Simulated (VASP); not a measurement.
# Hf (P6_3/mmc) in VASP: single point with PBE

Aim: the single point of Hf with PBE.

All numbers are computed with VASP 6.6.1; they aren't measurements. Logs are shortened: lines on timing, memory, paths and dates and some standing lists are left out, and cuts for length are marked.

### Step 1. The cell of the first run

It takes space group P6_3/mmc (No. 194, hexagonal). The conventional cell has a = 3.205 Å, b = 3.205 Å, c = 5.067 Å, α = 90.00°, β = 90.00°, γ = 120.00°. Hf (site symmetry -6m2) has 12 Hf at 3.14 to 3.21 Å within 4.1 Å.

### Step 2. Single point, PBE

INCAR

```
SYSTEM = Hf
ALGO     = Normal         ! electronic algorithm
EDIFF    = 1E-6           ! SCF threshold, eV
ENCUT    = 500            ! plane-wave cutoff, eV
GGA      = PE             ! functional
GGA_COMPAT= .FALSE.      
ISIF     = 2              ! what is computed and relaxed
ISMEAR   = 0              ! smearing method
LASPH    = .TRUE.         ! aspherical terms in the spheres
LCHARG   = .TRUE.         ! write CHGCAR
LELF     = .TRUE.         ! ELF
LREAL    = .FALSE.        ! projectors in reciprocal space
LVHAR    = .TRUE.       
LWAVE    = .FALSE.        ! write WAVECAR
NBANDS   = 17             ! bands
NELM     = 120            ! most SCF steps
PREC     = Accurate       ! precision mode
SIGMA    = 0.1            ! smearing width, eV
```

KPOINTS

```
k-points
0
G
  15 15 8
  0 0 0
```

POSCAR

```
Hf
1.0
    3.2050008957      0.0000000000      0.0000000000
   -1.6025004478      2.7756121948      0.0000000000
    0.0000000000      0.0000000000      5.0665808531
Hf
2
Direct
    0.3333333333      0.6666666667      0.2500000000
    0.6666666667      0.3333333333      0.7500000000
```

Potentials or basis: VASP PAW PBE potentials, release 64 (Hf_pv).

Command:

```console
$ cat potpaw_PBE.64/Hf_pv/POTCAR > POTCAR
$ mpirun -np 1 vasp_std > vasp.out
```

OUTCAR:

```text
SYSTEM = Hf
   EDIFF = 1E-6
   ENCUT = 500
   GGA = PE
   ISIF = 2
   ISMEAR = 0
   LASPH = .TRUE.
   LREAL = .FALSE.
   NELM = 120
   PREC = Accurate

 ion  position               nearest neighbor table
   1  0.333  0.667  0.250-   2 3.14   2 3.14   2 3.14   2 3.14   2 3.14   2 3.14
   2  0.667  0.333  0.750-   1 3.14   1 3.14   1 3.14   1 3.14   1 3.14   1 3.14

  LATTYP: Found a hexagonal cell.
 ALAT       =     3.2050008957
 C/A-ratio  =     1.5808360178

  Lattice vectors:

 A1 = (   3.2050008957,   0.0000000000,   0.0000000000)
 A2 = (  -1.6025004478,   2.7756121948,   0.0000000000)
 A3 = (   0.0000000000,   0.0000000000,   5.0665808531)

Analysis of symmetry for initial positions (statically):
=====================================================================
 Subroutine PRICEL returns:
 Original cell was already a primitive cell.

 Routine SETGRP: Setting up the symmetry group for a
 hexagonal supercell.

 Subroutine GETGRP returns: Found 24 space group operations
 (whereof 12 operations were pure point group operations)
 out of a pool of 24 trial point group operations.

The static configuration has the point symmetry D_3d.
 The point group associated with its full space group is D_6h.

Analysis of symmetry for dynamics (positions and initial velocities):
=====================================================================
 Subroutine PRICEL returns:
 Original cell was already a primitive cell.

 Routine SETGRP: Setting up the symmetry group for a
 hexagonal supercell.

 Subroutine GETGRP returns: Found 24 space group operations
 (whereof 12 operations were pure point group operations)
 out of a pool of 24 trial point group operations.

The dynamic configuration has the point symmetry D_3d.
 The point group associated with its full space group is D_6h.

 Subroutine INISYM returns: Found 24 space group operations
 (whereof 12 operations are pure point group operations),
 and found     1 'primitive' translations

----------------------------------------------------------------------------------------

                                     Primitive cell

  volume of cell :      45.0715

  direct lattice vectors                    reciprocal lattice vectors
     3.205000896  0.000000000  0.000000000     0.312012393  0.180140439  0.000000000
    -1.602500448  2.775612195  0.000000000     0.000000000  0.360280879  0.000000000
     0.000000000  0.000000000  5.066580853     0.000000000  0.000000000  0.197371764

  length of vectors
[... 83 lines left out ...]
   LREAL  =      F    real-space projection
   EDIFFG = 0.1E-04   stopping-criterion for IOM
   NSW    =      0    number of steps for IOM
   IBRION =     -1    ionic relax: 0-MD 1-quasi-New 2-CG
   NFREE  =      0    steps in history (QN), initial steepest desc. (CG)
   ISIF   =      2    stress and relaxation
   ISYM   =      2    0-nonsym 1-usesym 2-fastsym
   POTIM  = 0.5000    time-step for ionic-motion
   TEBEG  =    0.0;   TEEND  =   0.0 temperature during run
   PSTRESS=    0.0 pullay stress
   NELECT =      20.0000    total number of electrons
   NUPDOWN=      -1.0000    fix difference up-down
   EMIN   =  10.00;   EMAX   =-10.00  energy-range for DOS
   EFERMI =   0.00;   METHOD = LEGACY
   ISMEAR =     0;   SIGMA  =   0.10  broadening in eV -4-tet -1-fermi 0-gaus
   EFERMI_NEDOS =   21; number of points for ismear=-14 and -15
   IALGO  =     38    algorithm
   IMIX   =      4    mixing-type and parameters
     AMIX     =   0.40;   BMIX     =  1.00
     AMIX_MAG =   1.60;   BMIX_MAG =  1.00
  volume/ion in A,a.u.               =      22.54       152.08
  Fermi-wavevector in a.u.,A,eV,Ry     =   1.248679  2.359661 21.214198  1.559200
  Thomas-Fermi vector in A             =   2.382755
   LORBIT       =      0    0 simple, 1 ext, 2 COOP (PROOUT), +10 PAW based schemes
   GGA     = PE    functional components
   LHFCALC =     F    Hartree Fock is set to
   AEXX    =    0.0000 exact exchange contribution
   IVDW    =     0    specifies the selected vdW correction
   LEPSILON=     F    determine dielectric tensor
   LRPA    =     F    only Hartree local field effects (RPA)
 non-spin polarized calculation
 Gauss-broadening in eV      SIGMA  =   0.10
  energy-cutoff  :      500.00
  volume of cell :       45.07
 maximum number of plane-waves:      1164
 NGX is ok and might be reduce to    24
   NGX = 11   NGY = 11   NGZ = 19

 number of electron      20.0000005 magnetization

 Free energy of the ion-electron system (eV)
  ---------------------------------------------------
  ext. energy  EPLUGINS =         0.00000000
  ---------------------------------------------------
  free energy    TOTEN  =       -19.85373860 eV

  energy without entropy =      -19.84652905  energy(sigma->0) =      -19.85013383

 E-fermi :   4.8776     XC(G=0): -11.2500

 val. band max:        4.8543877980   @ k =   0.1333   0.0000   0.0000
 cond. band min:       4.9007456730   @ k =   0.1333   0.0667   0.2500
 fundamental gap:      0.0463578750
 Fermi energy:         4.8775999238

 k-point     1 :       0.0000    0.0000    0.0000
  band No.  band energies     occupation
      1     -26.2163      2.00000
      2     -25.4881      2.00000
      3     -25.4881      2.00000
      4     -25.3691      2.00000
      5     -25.3627      2.00000
      6     -25.3627      2.00000
[... 457 lines left out ...]
      4     -25.7558      2.00000
      5     -25.6312      2.00000
      6     -25.5744      2.00000
[... 9 lines left out ...]
     16      10.7626      0.00000
     17      11.2149      0.00000

 [... further k-points ...]

------------------------ aborting loop because EDIFF is reached ----------------------------------------

  FORCE on cell =-STRESS in cart. coord.  units (eV):
  Direction    XX          YY          ZZ          XY          YZ          ZX
  --------------------------------------------------------------------------------------
  -------------------------------------------------------------------------------------
  Total       -0.1168710     -0.1168710     -0.1389741     -0.0000000      0.0000000      0.0000000
  in kB       -4.1544697     -4.1544697     -4.9401766     -0.0000000      0.0000000      0.0000000
  external PRESSURE =      -4.4163720 kB  Pullay stress =       0.0000000 kB

 VOLUME and BASIS-vectors are now :
 -----------------------------------------------------------------------------
  energy-cutoff  :      500.00
  volume of cell :       45.07
      direct lattice vectors                 reciprocal lattice vectors
     3.205000896  0.000000000  0.000000000     0.312012393  0.180140439  0.000000000
    -1.602500448  2.775612195  0.000000000     0.000000000  0.360280879  0.000000000
     0.000000000  0.000000000  5.066580853     0.000000000  0.000000000  0.197371764

 POSITION                                       TOTAL-FORCE (eV/Angst)
 -----------------------------------------------------------------------------------
     -0.00000      1.85041      1.26665         0.000000      0.000000      0.000000
      1.60250      0.92520      3.79994        -0.000000      0.000000      0.000000
 -----------------------------------------------------------------------------------
    total drift:                                0.000000     -0.000000      0.000000

  FREE ENERGIE OF THE ION-ELECTRON SYSTEM (eV)
  ---------------------------------------------------
  free  energy   TOTEN  =       -19.8537386025 eV

  energy  without entropy=      -19.8465290480  energy(sigma->0) =      -19.85013383
```

stdout:

```text
POSCAR found type information on POSCAR Hf
 POSCAR found :  1 types and       2 ions
 scaLAPACK will be used
 LDA part: xc-table for (Slater+PW92), standard interpolation
 POSCAR, INCAR and KPOINTS ok, starting setup
 FFT: planning ... GRIDC
 FFT: planning ... GRID_SOFT
 FFT: planning ... GRID
 WAVECAR not read
 entering main loop
```

Run time: 46 s. Hardware: 1 thread of Intel Xeon 8481C, shared host; peak memory 0.22 GiB.

What came out:

```yaml
Free_energy: -19.8537 eV
Pressure: -0.4 GPa
Band_gap_on_the_k_mesh: zero (bands 10 and 11 overlap by 1.61 eV)
```

Caveat: spin-orbit coupling is left out, which moves the levels of the heavy elements.

The gap in the log of VASP goes by the Fermi energy; the results here count the filled bands.